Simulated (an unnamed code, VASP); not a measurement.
**Two plane-wave programs on Ti2O**

```
Ti O
1.0
     2.94473    0.00000    0.00000
    -1.47236    2.55021    0.00000
     0.00000    0.00000    4.80190
Ti O
2 1
Direct
  0.66667 0.33333 0.26878
  0.33333 0.66667 0.73122
  0.00000 0.00000 0.00000
```

Alike in both runs: functional r2SCAN; dispersion rVV10; k mesh 18 × 18 × 10; occupations gaussian, width 0.1 eV; no spin polarisation.

The unnamed code relaxed the structure, and its values are those at the end. VASP's run is a single point on that final structure, the one shown.

|  | VASP | unnamed code |
| --- | --- | --- |
| version | VASP 6.6.1 | unnamed code |
| potentials or method | VASP PAW PBE potentials, release 64 (Ti_sv, O) | scalar-relativistic, plane waves, PAW |
| plane-wave cutoff (eV) | 520 | 500 |
| valence electrons in the cell | 30 | 30 |

```csv
,VASP,unnamed code,unnamed code less VASP
gap on the k mesh at the Fermi level (eV),none,none,-
pressure (GPa),1.1,0.0,-1.13
rms of the force components (eV/Å),0.029,0.001,-0.0283
```

VASP's potentials were made for PBE, not for r2SCAN. A gap of «none» marks a metal or a gap that the smearing closes.

Run times:

|  | unnamed code | VASP |
| --- | --- | --- |
| wall time | 5.6 min | not given |
| run on | 1 thread | 1 core |
| processor | Intel Xeon at 2.5 GHz (Skylake/Cascade Lake) | virtual AMD Turin |
| launch command | `dft run input.yaml --threads 1 --pin off --max-ram 2560MiB --backend cpu --events-out ev --progress --plain --runs-dir out` | `mpirun -np 1 vasp_std > vasp.out` |

Each run was timed once on a shared host, so it is rough. The unnamed code's time covers its whole relaxation, of 6 steps. The unnamed code was a development build. These times show the scale of the cost.
